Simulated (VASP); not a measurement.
# Al8H in VASP: a series of runs

The runs below take Al8H through single point, with PBE.

Everything below comes from runs of VASP 6.6.1. Logs are shortened: lines on timing, memory, paths and dates and some standing lists are left out, and cuts for length are marked.

### 1 The cell of the first run

The cell holds a slab with vacuum, 18 atoms: a = 5.714 Å, b = 8.080 Å, c = 22.243 Å, α = 90.00°, β = 90.00°, γ = 90.00°.

### 2 Single point, PBE

INCAR reads:

```
PREC = Accurate
ENCUT = 520
EDIFF = 1E-6
ISMEAR = 0
SIGMA = 0.1
LREAL = Auto
LASPH = T
NELM = 100
ALGO = Normal
ISIF = 2
LWAVE = F
LCHARG = F
LDIPOL = T
IDIPOL = 3
DIPOL = 0.5 0.5 0.295
GGA = PE
NBANDS = 40
```

KPOINTS reads:

```
Automatic mesh
0
Gamma
  5 4 1
```

POSCAR reads:

```
Al8H
1.0
    5.7135165837      0.0000000000      0.0000000000
    0.0000000000      8.0801326415      0.0000000000
    0.0000000000      0.0000000000     22.2432786975
Al H
16 2
Direct
    0.2500000000      0.2500000000      0.1798296040
    0.2500000000      0.7500000000      0.1798296040
    0.7500000000      0.2500000000      0.1798296040
    0.7500000000      0.7500000000      0.1798296040
    0.0000000000      0.0000000000      0.2440458181
    0.0000000000      0.5000000000      0.2440458181
    0.5000000000      0.0000000000      0.2440458181
    0.5000000000      0.5000000000      0.2440458181
    0.2500000000      0.2500000000      0.3102598702
    0.2500000000      0.7500000000      0.3102598702
    0.7500000000      0.2500000000      0.3102598702
    0.7500000000      0.7500000000      0.3102598702
    0.0000000000      0.0000000000      0.3705963860
    0.0000000000      0.5000000000      0.3705963860
    0.5000000000      0.0000000000      0.3705963860
    0.5000000000      0.5000000000      0.3705963860
    0.7500000000     -0.0925108576      0.4483726897
    0.7500000000      0.0925108576      0.4483726897
```

Potentials or basis: VASP PAW PBE potentials, release 64 (Al, H).

Launch:

```bash
$ cat potpaw_PBE.64/Al/POTCAR potpaw_PBE.64/H/POTCAR > POTCAR
$ mpirun -np 1 vasp_std > vasp.out
```

OUTCAR:

```text
PREC = Accurate
   ENCUT = 520
   EDIFF = 1E-6
   ISMEAR = 0
   LREAL = Auto
   LASPH = T
   NELM = 100
   ISIF = 2
   GGA = PE

 ion  position               nearest neighbor table
   1  0.250  0.250  0.180-   3 2.86   3 2.86   6 2.86   7 2.86   8 2.86   5 2.86   9 2.90
   2  0.250  0.750  0.180-   4 2.86   4 2.86   6 2.86   7 2.86   8 2.86   5 2.86  10 2.90
   3  0.750  0.250  0.180-   1 2.86   1 2.86   6 2.86   7 2.86   8 2.86   5 2.86  11 2.90
   4  0.750  0.750  0.180-   2 2.86   2 2.86   6 2.86   7 2.86   8 2.86   5 2.86  12 2.90
   5  0.000  0.000  0.244-  13 2.81   7 2.86   7 2.86   4 2.86   1 2.86   2 2.86   3 2.86  11 2.88
                            12 2.88   9 2.88  10 2.88
   6  0.000  0.500  0.244-  14 2.81   8 2.86   8 2.86   4 2.86   1 2.86   2 2.86   3 2.86  11 2.88
                            12 2.88   9 2.88  10 2.88
   7  0.500  0.000  0.244-  15 2.81   5 2.86   5 2.86   4 2.86   1 2.86   2 2.86   3 2.86  11 2.88
                            12 2.88   9 2.88  10 2.88
   8  0.500  0.500  0.244-  16 2.81   6 2.86   6 2.86   4 2.86   1 2.86   2 2.86   3 2.86  11 2.88
                            12 2.88   9 2.88  10 2.88
   9  0.250  0.250  0.310-  13 2.81  14 2.81  15 2.81  16 2.81  11 2.86  11 2.86   7 2.88   8 2.88
                             5 2.88   6 2.88   1 2.90
  10  0.250  0.750  0.310-  13 2.81  14 2.81  15 2.81  16 2.81  12 2.86  12 2.86   7 2.88   8 2.88
                             5 2.88   6 2.88   2 2.90
  11  0.750  0.250  0.310-  13 2.81  14 2.81  15 2.81  16 2.81   9 2.86   9 2.86   7 2.88   8 2.88
                             5 2.88   6 2.88   3 2.90
  12  0.750  0.750  0.310-  13 2.81  14 2.81  15 2.81  16 2.81  10 2.86  10 2.86   7 2.88   8 2.88
                             5 2.88   6 2.88   4 2.90
  13  0.000  0.000  0.371-   9 2.81  10 2.81  11 2.81  12 2.81   5 2.81  15 2.86  15 2.86
  14  0.000  0.500  0.371-   9 2.81  10 2.81  11 2.81  12 2.81   6 2.81  16 2.86  16 2.86
  15  0.500  0.000  0.371-   9 2.81  10 2.81  11 2.81  12 2.81   7 2.81  13 2.86  13 2.86
  16  0.500  0.500  0.371-   9 2.81  10 2.81  11 2.81  12 2.81   8 2.81  14 2.86  14 2.86
  17  0.750  0.907  0.448-
  18  0.750  0.093  0.448-

  LATTYP: Found a simple orthorhombic cell.
 ALAT       =     5.7135165837
 B/A-ratio  =     1.4142135624
 C/A-ratio  =     3.8930977747

  Lattice vectors:

 A1 = (   5.7135165837,   0.0000000000,   0.0000000000)
 A2 = (   0.0000000000,   8.0801326415,   0.0000000000)
 A3 = (   0.0000000000,   0.0000000000,  22.2432786975)

Analysis of symmetry for initial positions (statically):
=====================================================================
 Subroutine PRICEL returns:
 Original cell was already a primitive cell.

 Routine SETGRP: Setting up the symmetry group for a
[... 154 lines left out ...]
   EFERMI_NEDOS =   21; number of points for ismear=-14 and -15
   IALGO  =     38    algorithm
   IMIX   =      4    mixing-type and parameters
     AMIX     =   0.40;   BMIX     =  1.00
     AMIX_MAG =   1.60;   BMIX_MAG =  1.00
  volume/ion in A,a.u.               =      57.05       384.99
  Fermi-wavevector in a.u.,A,eV,Ry     =   0.597803  1.129683  4.862288  0.357368
  Thomas-Fermi vector in A             =   1.648667
   LORBIT       =      0    0 simple, 1 ext, 2 COOP (PROOUT), +10 PAW based schemes
   GGA     = PE    functional components
   LHFCALC =     F    Hartree Fock is set to
   AEXX    =    0.0000 exact exchange contribution
   IVDW    =     0    specifies the selected vdW correction
   LEPSILON=     F    determine dielectric tensor
   LRPA    =     F    only Hartree local field effects (RPA)
 non-spin polarized calculation
 Gauss-broadening in eV      SIGMA  =   0.10
  energy-cutoff  :      520.00
  volume of cell :     1026.88
 maximum number of plane-waves:     27706
   NGX = 21   NGY = 31   NGZ = 83

 dipolmoment           0.000000      0.000000     -0.107487 electrons x Angstroem

 number of electron      49.9999998 magnetization

 dipolmoment           0.000000      0.000000      0.080990 electrons x Angstroem

 Free energy of the ion-electron system (eV)
  ---------------------------------------------------
  ext. energy  EPLUGINS =         0.00000000
  ---------------------------------------------------
  free energy    TOTEN  =       -58.68133007 eV

  energy without entropy =      -58.62653904  energy(sigma->0) =      -58.65393455

 E-fermi :  -1.0391     XC(G=0):  -3.6672

 val. band max:       -1.0688490024   @ k =   0.4000   0.5000   0.0000
 cond. band min:      -1.0363609955   @ k =   0.0000   0.2500   0.0000
 fundamental gap:      0.0324880068
 Fermi energy:        -1.0391287234

 k-point     1 :       0.0000    0.0000    0.0000
  band No.  band energies     occupation
      1     -11.2453      2.00000
      2      -9.1115      2.00000
      3      -8.9796      2.00000
      4      -8.8809      2.00000
      5      -7.1291      2.00000
      6      -6.8229      2.00000
[... 349 lines left out ...]
     36       1.6196      0.00000
     37       2.0062      0.00000
 [bands above 37 left out]

------------------------ aborting loop because EDIFF is reached ----------------------------------------

 vacuum level on the upper side and lower side of the slab       (xc-potential included)         0.057        -0.230

  FORCE on cell =-STRESS in cart. coord.  units (eV):
  Direction    XX          YY          ZZ          XY          YZ          ZX
  --------------------------------------------------------------------------------------
  -------------------------------------------------------------------------------------
  Total      -13.2638043     -5.8498913     -2.6003187      0.0000000      0.0000000      0.0000000
  in kB      -20.6946412     -9.1272005     -4.0571061      0.0000000      0.0000000      0.0000000
  external PRESSURE =     -11.2929826 kB  Pullay stress =       0.0000000 kB

 VOLUME and BASIS-vectors are now :
 -----------------------------------------------------------------------------
  energy-cutoff  :      520.00
  volume of cell :     1026.88
      direct lattice vectors                 reciprocal lattice vectors
     5.713516584  0.000000000  0.000000000     0.175023558  0.000000000  0.000000000
     0.000000000  8.080132642  0.000000000     0.000000000  0.123760345  0.000000000
     0.000000000  0.000000000 22.243278697     0.000000000  0.000000000  0.044957401

 POSITION                                       TOTAL-FORCE (eV/Angst)
 -----------------------------------------------------------------------------------
      1.42838      2.02003      4.00000         0.000000      0.097275      0.174815
      1.42838      6.06010      4.00000         0.000000     -0.097275      0.174815
      4.28514      2.02003      4.00000         0.000000     -0.051176      0.208408
      4.28514      6.06010      4.00000         0.000000      0.051176      0.208408
      0.00000      0.00000      5.42838         0.261483      0.000000     -0.292209
      0.00000      4.04007      5.42838         0.168932      0.000000     -0.227013
[... 10 lines left out ...]
      4.28514      7.33263      9.97328         0.000000      1.354741     -0.580926
      4.28514      0.74750      9.97328         0.000000     -1.354741     -0.580926
 -----------------------------------------------------------------------------------
    total drift:                               -0.000000     -0.000000     -0.013003

  FREE ENERGIE OF THE ION-ELECTRON SYSTEM (eV)
  ---------------------------------------------------
  free  energy   TOTEN  =       -58.6813300678 eV

  energy  without entropy=      -58.6265390411  energy(sigma->0) =      -58.65393455

 vacuum level on the upper side and lower side of the slab         3.410         3.095
```

OSZICAR:

```text
N       E                     dE             d eps       ncg     rms          rms(c)
DAV:   1     0.184949637621E+03    0.18495E+03   -0.14124E+04   720   0.853E+02
DAV:   2    -0.470178743643E+02   -0.23197E+03   -0.22090E+03  1024   0.149E+02
DAV:   3    -0.611178454613E+02   -0.14100E+02   -0.13568E+02   872   0.363E+01
DAV:   4    -0.617305254314E+02   -0.61268E+00   -0.61118E+00  1176   0.891E+00
[... 16 lines left out ...]
DAV:  21    -0.586813136334E+02   -0.12868E-04   -0.80652E-07   688   0.257E-03    0.478E-04
DAV:  22    -0.586813211753E+02   -0.75420E-05   -0.32200E-07   648   0.158E-03    0.300E-04
DAV:  23    -0.586813265751E+02   -0.53998E-05   -0.25144E-07   616   0.124E-03    0.223E-04
DAV:  24    -0.586813292613E+02   -0.26862E-05   -0.10330E-07   560   0.865E-04    0.182E-04
DAV:  25    -0.586813300678E+02   -0.80643E-06   -0.27271E-08   560   0.599E-04
   1 F= -.58681330E+02 E0= -.58653935E+02  d E =-.547910E-01
```

stdout:

```text
POSCAR found type information on POSCAR AlH
 POSCAR found :  2 types and      18 ions
 scaLAPACK will be used
 LDA part: xc-table for (Slater+PW92), standard interpolation
 POSCAR, INCAR and KPOINTS ok, starting setup
 FFT: planning ... GRIDC
 FFT: planning ... GRID_SOFT
 FFT: planning ... GRID
 WAVECAR not read
 entering main loop
```

Run time: 5.7 min. Hardware: 1 thread of AMD EPYC 9R45 (Zen 5), shared host; peak memory 0.86 GiB.

Results:

| Item | Value |
| --- | --- |
| Free energy | -58.6813 eV |
| Largest force | 1.474 eV/Å |
| Band gap on the k mesh | zero (bands 25 and 26 overlap by 0.40 eV) |

Forces on the atoms (eV/Å):
```
Al   0.000  0.097  0.175
Al   0.000 -0.097  0.175
Al   0.000 -0.051  0.208
Al   0.000  0.051  0.208
Al   0.261  0.000 -0.292
Al   0.169  0.000 -0.227
Al  -0.261  0.000 -0.292
Al  -0.169  0.000 -0.227
Al   0.000 -0.002 -0.148
Al   0.000  0.002 -0.148
Al   0.000 -0.154  0.231
Al   0.000  0.154  0.231
Al  -0.101  0.000  0.619
Al  -0.037  0.000  0.015
Al   0.101  0.000  0.619
Al   0.037  0.000  0.015
H    0.000  1.355 -0.581
H    0.000 -1.355 -0.581
```

(Part 1 of 2 ends here.)

The gap in the log of VASP goes by the Fermi energy; the results here count the filled bands.